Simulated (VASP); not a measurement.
# Mg (Im-3m) in VASP: further runs

The runs below take Mg through single point, relaxation of cell and atoms, with PBEsol.

All numbers are computed with VASP 6.6.1; they aren't measurements. Logs are shortened: lines on timing, memory, paths and dates and some standing lists are left out, and cuts for length are marked.

### 1 The cell of the first run

The structure is cubic, space group Im-3m (No. 229). Conventional cell: a = 3.558 Å, b = 3.558 Å, c = 3.558 Å, α = 90.00°, β = 90.00°, γ = 90.00°. Mg (site symmetry m-3m) has 14 Mg at 3.08 to 3.56 Å within 4.1 Å.

This isn't the form of Mg at room conditions, which is hcp.

### 2 Single point, PBEsol

The input, INCAR:

```
SYSTEM = Mg
PREC     = Accurate       ! precision mode
ENCUT    = 600            ! plane-wave cutoff, eV
EDIFF    = 1E-6           ! SCF threshold, eV
ISMEAR   = 0              ! smearing method
SIGMA    = 0.05           ! smearing width, eV
LREAL    = .FALSE.        ! projectors in reciprocal space
LASPH    = .TRUE.         ! aspherical terms in the spheres
NELM     = 120            ! most SCF steps
ALGO     = Normal         ! electronic algorithm
ISIF     = 2              ! what is computed and relaxed
LWAVE    = .FALSE.        ! write WAVECAR
LCHARG   = .FALSE.        ! write CHGCAR
GGA      = PS             ! functional
NBANDS   = 7              ! bands
GGA_COMPAT= .FALSE.
```

The input, KPOINTS:

```
Automatic mesh
0
G
  9 9 9
  0 0 0
```

The input, POSCAR:

```
Mg
1.0
   -1.7791355600      1.7791355600      1.7791355600
    1.7791355600     -1.7791355600      1.7791355600
    1.7791355600      1.7791355600     -1.7791355600
Mg
1
Direct
    0.0000000000      0.0000000000      0.0000000000
```

Potentials or basis: VASP PAW PBE potentials, release 64 (Mg).

On the command line:

```
cat potpaw_PBE.64/Mg/POTCAR > POTCAR
mpirun -np 1 vasp_std > vasp.out
```

OUTCAR:

```text
SYSTEM = Mg
   PREC = Accurate
   ENCUT = 600
   EDIFF = 1E-6
   ISMEAR = 0
   LREAL = .FALSE.
   LASPH = .TRUE.
   NELM = 120
   ISIF = 2
   GGA = PS

 ion  position               nearest neighbor table
   1  0.000  0.000  0.000-

  LATTYP: Found a body centered cubic cell.
 ALAT       =     3.5582711200

  Lattice vectors:

 A1 = (  -1.7791355600,   1.7791355600,   1.7791355600)
 A2 = (   1.7791355600,  -1.7791355600,   1.7791355600)
 A3 = (   1.7791355600,   1.7791355600,  -1.7791355600)

Analysis of symmetry for initial positions (statically):
=====================================================================
 Subroutine PRICEL returns:
 Original cell was already a primitive cell.

 Routine SETGRP: Setting up the symmetry group for a
 body centered cubic supercell.

 Subroutine GETGRP returns: Found 48 space group operations
 (whereof 48 operations were pure point group operations)
 out of a pool of 48 trial point group operations.

The static configuration has the point symmetry O_h .

Analysis of symmetry for dynamics (positions and initial velocities):
=====================================================================
 Subroutine PRICEL returns:
 Original cell was already a primitive cell.

 Routine SETGRP: Setting up the symmetry group for a
 body centered cubic supercell.

 Subroutine GETGRP returns: Found 48 space group operations
 (whereof 48 operations were pure point group operations)
 out of a pool of 48 trial point group operations.

The dynamic configuration has the point symmetry O_h .

 Subroutine INISYM returns: Found 48 space group operations
 (whereof 48 operations are pure point group operations),
 and found     1 'primitive' translations

----------------------------------------------------------------------------------------

                                     Primitive cell

  volume of cell :      22.5262

  direct lattice vectors                    reciprocal lattice vectors
    -1.779135560  1.779135560  1.779135560     0.000000000  0.281035359  0.281035359
     1.779135560 -1.779135560  1.779135560     0.281035359  0.000000000  0.281035359
     1.779135560  1.779135560 -1.779135560     0.281035359  0.281035359  0.000000000

  length of vectors
     3.081553183  3.081553183  3.081553183     0.397444016  0.397444016  0.397444016

  position of ions in fractional coordinates (direct lattice)
     0.000000000  0.000000000  0.000000000

  ion indices of the primitive-cell ions
   primitive index   ion index
                 1           1

----------------------------------------------------------------------------------------

 KPOINTS: Automatic mesh

Automatic generation of k-mesh.
 Grid dimensions read from file:
 generate k-points for:    9    9    9

 Generating k-lattice:

  Cartesian coordinates                     Fractional coordinates (reciprocal lattice)
     0.000000000  0.031226151  0.031226151     0.111111111  0.000000000  0.000000000
     0.031226151  0.000000000  0.031226151     0.000000000  0.111111111  0.000000000
     0.031226151  0.031226151  0.000000000     0.000000000  0.000000000  0.111111111

  Length of vectors
     0.044160446  0.044160446  0.044160446

  Shift w.r.t. Gamma in fractional coordinates (k-lattice)
     0.000000000  0.000000000  0.000000000

 Subroutine IBZKPT returns following result:
 ===========================================

 Found     35 irreducible k-points:

 Following reciprocal coordinates:
            Coordinates               Weight
  0.000000  0.000000  0.000000      1.000000
  0.111111  0.000000  0.000000     12.000000
  0.222222  0.000000  0.000000     12.000000
  0.333333  0.000000  0.000000     12.000000
  0.444444  0.000000  0.000000     12.000000
  0.111111  0.111111  0.000000     24.000000
[... 16 lines left out ...]
 -0.333333  0.444444  0.111111     48.000000
 -0.444444 -0.444444  0.111111     24.000000
 [... further k-points ...]
   k-points           NKPTS =     35   k-points in BZ     NKDIM =     35   number of bands    NBANDS=      7
   number of dos      NEDOS =    301   number of ions     NIONS =      1
   total plane-waves  NPLWV =  21952
   dimension x,y,z NGX =    28 NGY =   28 NGZ =   28
   dimension x,y,z NGXF=    56 NGYF=   56 NGZF=   56
   ions per type =               1
   NGX,Y,Z   is equivalent  to a cutoff of  15.11, 15.11, 15.11 a.u.
   NGXF,Y,Z  is equivalent  to a cutoff of  30.21, 30.21, 30.21 a.u.
 SYSTEM =  Mg
   PREC   = accura    normal or accurate (medium, high low for compatibility)
   ISTART =      0    job   : 0-new  1-cont  2-samecut
   ICHARG =      2    charge: 1-file 2-atom 10-const
   ISPIN  =      1    spin polarized calculation?
   LNONCOLLINEAR =      F non collinear calculations
   LSORBIT =      F    spin-orbit coupling
   LASPH  =      T    aspherical Exc in radial PAW
   ENCUT  =  600.0 eV  44.10 Ry    6.64 a.u.   6.15  6.15  6.15*2*pi/ulx,y,z
   NELM   =    120;   NELMIN=  2; NELMDL= -5     # of ELM steps
   EDIFF  = 0.1E-05   stopping-criterion for ELM
   LREAL  =      F    real-space projection
   EDIFFG = 0.1E-04   stopping-criterion for IOM
   NSW    =      0    number of steps for IOM
   IBRION =     -1    ionic relax: 0-MD 1-quasi-New 2-CG
   NFREE  =      0    steps in history (QN), initial steepest desc. (CG)
   ISIF   =      2    stress and relaxation
   ISYM   =      2    0-nonsym 1-usesym 2-fastsym
   POTIM  = 0.5000    time-step for ionic-motion
   TEBEG  =    0.0;   TEEND  =   0.0 temperature during run
   PSTRESS=    0.0 pullay stress
   NELECT =       2.0000    total number of electrons
   NUPDOWN=      -1.0000    fix difference up-down
   EMIN   =  10.00;   EMAX   =-10.00  energy-range for DOS
   EFERMI =   0.00;   METHOD = LEGACY
   ISMEAR =     0;   SIGMA  =   0.05  broadening in eV -4-tet -1-fermi 0-gaus
   EFERMI_NEDOS =   21; number of points for ismear=-14 and -15
   IALGO  =     38    algorithm
   IMIX   =      4    mixing-type and parameters
     AMIX     =   0.40;   BMIX     =  1.00
     AMIX_MAG =   1.60;   BMIX_MAG =  1.00
  volume/ion in A,a.u.               =      22.53       152.01
  Fermi-wavevector in a.u.,A,eV,Ry     =   0.730336  1.380134  7.257212  0.533390
  Thomas-Fermi vector in A             =   1.822280
   LORBIT       =      0    0 simple, 1 ext, 2 COOP (PROOUT), +10 PAW based schemes
   GGA     = PS    functional components
   LHFCALC =     F    Hartree Fock is set to
   AEXX    =    0.0000 exact exchange contribution
   IVDW    =     0    specifies the selected vdW correction
   LEPSILON=     F    determine dielectric tensor
   LRPA    =     F    only Hartree local field effects (RPA)
 non-spin polarized calculation
 Gauss-broadening in eV      SIGMA  =   0.05
  energy-cutoff  :      600.00
  volume of cell :       22.53
 maximum number of plane-waves:       767
 NGX is ok and might be reduce to    28

 number of electron       2.0000000 magnetization

 Free energy of the ion-electron system (eV)
  ---------------------------------------------------
  ext. energy  EPLUGINS =         0.00000000
  ---------------------------------------------------
  free energy    TOTEN  =        -1.68668892 eV

  energy without entropy =       -1.68619134  energy(sigma->0) =       -1.68644013

 E-fermi :   2.7890     XC(G=0):  -8.5961

 val. band max:        2.7437820460   @ k =  -0.4444   0.4444   0.3333
 cond. band min:       2.8535144078   @ k =   0.4444   0.0000   0.0000
 fundamental gap:      0.1097323618
 Fermi energy:         2.7890186597

 k-point     1 :       0.0000    0.0000    0.0000
  band No.  band energies     occupation
      1      -4.3165      2.00000
      2      15.8315      0.00000
      3      15.8315      0.00000
      4      15.8315      0.00000
      5      17.8760      0.00000
      6      17.8760      0.00000
      7      18.0629      0.00000

 k-point     2 :       0.1111    0.0000    0.0000
  band No.  band energies     occupation
      1      -4.0225      2.00000
      2      13.1160      0.00000
      3      14.6645      0.00000
      4      14.7950      0.00000
      5      16.1373      0.00000
      6      16.7197      0.00000
      7      18.4080      0.00000

 k-point     3 :       0.2222    0.0000    0.0000
  band No.  band energies     occupation
      1      -3.1460      2.00000
      2       9.2967      0.00000
      3      13.1232      0.00000
      4      13.5359      0.00000
      5      14.6177      0.00000
      6      15.7750      0.00000
      7      19.2835      0.00000

 k-point     4 :       0.3333    0.0000    0.0000
  band No.  band energies     occupation
      1      -1.7035      2.00000
      2       5.8366      0.00000
      3      12.0230      0.00000
      4      12.6644      0.00000
      5      13.5989      0.00000
      6      14.9168      0.00000
      7      20.4078      0.00000

 k-point     5 :       0.4444    0.0000    0.0000
  band No.  band energies     occupation
      1       0.2667      2.00000
      2       2.8535      0.06812
      3      11.4629      0.00000
      4      12.2268      0.00000
      5      13.0902      0.00000
      6      14.4275      0.00000
      7      21.6841      0.00000
[... 161 lines left out ...]
 k-point    22 :      -0.4444    0.4444    0.1111
  band No.  band energies     occupation
      1       0.5453      2.00000
      2       3.1281      0.00000
      3       9.7616      0.00000
      4      11.4400      0.00000
      5      14.4578      0.00000
      6      16.1825      0.00000
      7      18.1493      0.00000

 k-point    23 :      -0.3333    0.4444    0.1111
  band No.  band energies     occupation
      1      -0.0040      2.00000
      2       4.9864      0.00000
      3       7.5470      0.00000
      4      12.5152      0.00000
      5      14.5323      0.00000
      6      15.3058      0.00000
      7      18.9603      0.00000

 k-point    24 :      -0.4444   -0.4444    0.1111
  band No.  band energies     occupation
      1       1.9306      2.00000
      2       2.5726      2.00000
      3       7.2609      0.00000
      4      12.3042      0.00000
      5      14.4322      0.00000
      6      16.5954      0.00000
      7      17.4358      0.00000

 [... further k-points ...]

------------------------ aborting loop because EDIFF is reached ----------------------------------------

  FORCE on cell =-STRESS in cart. coord.  units (eV):
  Direction    XX          YY          ZZ          XY          YZ          ZX
  --------------------------------------------------------------------------------------
  -------------------------------------------------------------------------------------
  Total       -0.0041684     -0.0041684     -0.0041684      0.0000000     -0.0000000      0.0000000
  in kB       -0.2964766     -0.2964766     -0.2964766      0.0000000     -0.0000000      0.0000000
  external PRESSURE =      -0.2964766 kB  Pullay stress =       0.0000000 kB

 VOLUME and BASIS-vectors are now :
 -----------------------------------------------------------------------------
  energy-cutoff  :      600.00
  volume of cell :       22.53
      direct lattice vectors                 reciprocal lattice vectors
    -1.779135560  1.779135560  1.779135560     0.000000000  0.281035359  0.281035359
     1.779135560 -1.779135560  1.779135560     0.281035359  0.000000000  0.281035359
     1.779135560  1.779135560 -1.779135560     0.281035359  0.281035359  0.000000000

 POSITION                                       TOTAL-FORCE (eV/Angst)
 -----------------------------------------------------------------------------------
      0.00000      0.00000      0.00000         0.000000      0.000000     -0.000000
 -----------------------------------------------------------------------------------
    total drift:                                0.000000     -0.000000     -0.000000

  FREE ENERGIE OF THE ION-ELECTRON SYSTEM (eV)
  ---------------------------------------------------
  free  energy   TOTEN  =        -1.6866889229 eV

  energy  without entropy=       -1.6861913436  energy(sigma->0) =       -1.68644013
```

Wall time 13 s (1 thread of Intel Xeon 8259CL, shared host); peak memory 0.15 GiB.

Results:

| Quantity | Value |
| --- | --- |
| Free energy | -1.6867 eV |
| Pressure | 0.0 GPa |
| Band gap on the k mesh | zero (bands 1 and 2 overlap by 2.62 eV) |

Caveat: the PAW data sets were made with another functional, which shifts forces and pressure a little.

### 3 Relaxation of cell and atoms, PBEsol

This run uses another cell than the first one, of 23.33 Å³/atom.

The input, INCAR:

```
SYSTEM = Mg
PREC = Accurate
ENCUT = 600
EDIFF = 1E-7
ISMEAR = 0
SIGMA = 0.05
LREAL = .False.
LASPH = .True.
NELM = 120
ALGO = Normal
ISIF = 3
LWAVE = .False.
LCHARG = .False.
GGA = PS
IBRION = 2
NSW = 50
EDIFFG = -0.02
GGA_COMPAT = .False.
NELMIN = 4
```

The input, KPOINTS:

```
Automatic mesh
0
Gamma
  9 9 9
  0 0 0
```

The input, POSCAR:

```
Mg
1.0
   -1.8000000000      1.8000000000      1.8000000000
    1.8000000000     -1.8000000000      1.8000000000
    1.8000000000      1.8000000000     -1.8000000000
Mg
1
Direct
    0.0000000000      0.0000000000      0.0000000000
```

Potentials or basis: VASP PAW PBE potentials, release 64 (Mg).

On the command line:

```
cat potpaw_PBE.64/Mg/POTCAR > POTCAR
mpirun -np 1 vasp_std > vasp.out
```

OUTCAR:

```text
SYSTEM = Mg
   PREC = Accurate
   ENCUT = 600
   EDIFF = 1E-7
   ISMEAR = 0
   LREAL = .False.
   LASPH = .True.
   NELM = 120
   ISIF = 3
   GGA = PS
   IBRION = 2
   NSW = 50
   EDIFFG = -0.02
   NELMIN = 4

 ion  position               nearest neighbor table
   1  0.000  0.000  0.000-

  LATTYP: Found a body centered cubic cell.
 ALAT       =     3.6000000000

  Lattice vectors:

 A1 = (  -1.8000000000,   1.8000000000,   1.8000000000)
 A2 = (   1.8000000000,  -1.8000000000,   1.8000000000)
 A3 = (   1.8000000000,   1.8000000000,  -1.8000000000)

Analysis of symmetry for initial positions (statically):
=====================================================================
 Subroutine PRICEL returns:
 Original cell was already a primitive cell.

 Routine SETGRP: Setting up the symmetry group for a
 body centered cubic supercell.

 Subroutine GETGRP returns: Found 48 space group operations
 (whereof 48 operations were pure point group operations)
 out of a pool of 48 trial point group operations.
[... 169 lines left out ...]
  --------------------------------------------------------------------------------------
  -------------------------------------------------------------------------------------
  Total       -0.1809683     -0.1809683     -0.1809683      0.0000000     -0.0000000     -0.0000000
  in kB      -12.4289831    -12.4289831    -12.4289831      0.0000000     -0.0000000     -0.0000000
  external PRESSURE =     -12.4289831 kB  Pullay stress =       0.0000000 kB
[... 57 lines left out ...]
--------------------------------------- Ionic step        3  -------------------------------------------

 number of electron       2.0000000 magnetization

 Free energy of the ion-electron system (eV)
  ---------------------------------------------------
  ext. energy  EPLUGINS =         0.00000000
  ---------------------------------------------------
  free energy    TOTEN  =        -1.68670322 eV

  energy without entropy =       -1.68620717  energy(sigma->0) =       -1.68645519

 E-fermi :   2.7917     XC(G=0):  -8.5978

 val. band max:        2.7464160570   @ k =  -0.4444   0.4444   0.3333
 cond. band min:       2.8563903986   @ k =   0.4444   0.0000   0.0000
 fundamental gap:      0.1099743415
 Fermi energy:         2.7916952886

 k-point     1 :       0.0000    0.0000    0.0000
  band No.  band energies     occupation
      1      -4.3160      2.00000
      2      15.8377      0.00000
      3      15.8377      0.00000
      4      15.8377      0.00000
      5      17.8827      0.00000
[... 177 lines left out ...]
 k-point    24 :      -0.4444   -0.4444    0.1111
  band No.  band energies     occupation
      1       1.9328      2.00000
      2       2.5756      2.00000
      3       7.2652      0.00000
      4      12.3101      0.00000
      5      14.4389      0.00000

 [... further k-points ...]

------------------------ aborting loop because EDIFF is reached ----------------------------------------

  FORCE on cell =-STRESS in cart. coord.  units (eV):
  Direction    XX          YY          ZZ          XY          YZ          ZX
  --------------------------------------------------------------------------------------
  -------------------------------------------------------------------------------------
  Total       -0.0015592     -0.0015592     -0.0015592      0.0000000      0.0000000      0.0000000
  in kB       -0.1109523     -0.1109523     -0.1109523      0.0000000      0.0000000      0.0000000
  external PRESSURE =      -0.1109523 kB  Pullay stress =       0.0000000 kB
[... 16 lines left out ...]
  FREE ENERGIE OF THE ION-ELECTRON SYSTEM (eV)
  ---------------------------------------------------
  free  energy   TOTEN  =        -1.6867032166 eV

  energy  without entropy=       -1.6862071704  energy(sigma->0) =       -1.68645519

 reached required accuracy - stopping structural energy minimisation
```

OSZICAR:

```text
N       E                     dE             d eps       ncg     rms          rms(c)
DAV:   1    -0.634510381304E+00   -0.63451E+00   -0.98088E+02   370   0.332E+02
DAV:   2    -0.168968996220E+01   -0.10552E+01   -0.10198E+01   435   0.177E+01
DAV:   3    -0.169497607146E+01   -0.52861E-02   -0.52844E-02   495   0.150E+00
DAV:   4    -0.169497931591E+01   -0.32444E-05   -0.32445E-05   495   0.338E-02
[... 14 lines left out ...]
       N       E                     dE             d eps       ncg     rms          rms(c)
DAV:   1    -0.168670701205E+01   -0.23826E-03   -0.15413E-03   410   0.215E-01    0.124E-02
DAV:   2    -0.168670489985E+01    0.21122E-05   -0.67513E-06   405   0.217E-02    0.794E-03
DAV:   3    -0.168670326571E+01    0.16341E-05   -0.26555E-07   405   0.445E-03    0.365E-04
DAV:   4    -0.168670321662E+01    0.49092E-07   -0.31862E-09   240   0.411E-04
   3 F= -.16867032E+01 E0= -.16864552E+01  d E =-.327982E-02
```

CONTCAR:

```text
Mg
   1.00000000000000
    -1.7788299229744846    1.7788299229744846    1.7788299229744846
     1.7788299229744846   -1.7788299229744846    1.7788299229744846
     1.7788299229744846    1.7788299229744846   -1.7788299229744846
  Mg
     1
Direct
     0.0000000000000000    0.0000000000000000    0.0000000000000000

  0.00000000E+00  0.00000000E+00  0.00000000E+00
```

Run time: 22 s. Hardware: 1 thread of Intel Xeon 8259CL, shared host; peak memory 0.16 GiB.

What came out:

```
Free energy                           : -1.6867 eV
Relaxed volume                        : 22.51 Å³/atom
Relaxed cell                          : a = 3.081 Å, b = 3.081 Å, c = 3.081 Å, α = 109.47°, β = 109.47°, γ = 109.47°
Space group after relaxing (to 0.1 Å) : Im-3m (No. 229)
Energy gained by relaxing             : 3.3 meV/atom
Ionic steps                           : 3
Pressure after relaxing               : 0.0 GPa
Band gap on the k mesh                : zero (bands 1 and 2 overlap by 2.62 eV)
```

The path:
| step | energy change (eV) | largest force (eV/Å) | pressure (GPa) | volume (Å³) |
| --- | --- | --- | --- | --- |
| 1 | 0.0000 | 0.0000 | -1.24 | 23.33 |
| 2 | -0.0030 | 0.0000 | -0.35 | 22.72 |
| 3 | -0.0033 | 0.0000 | -0.01 | 22.51 |

Final structure:
```xyz
1
Lattice="-1.7788 1.7788 1.7788 1.7788 -1.7788 1.7788 1.7788 1.7788 -1.7788" Properties=species:S:1:pos:R:3 pbc="T T T"
Mg    0.0000    0.0000    0.0000
```

Caveat: the PAW data sets were made with another functional, which shifts forces and pressure a little.

The gap in the log of VASP goes by the Fermi energy; the results here count the filled bands.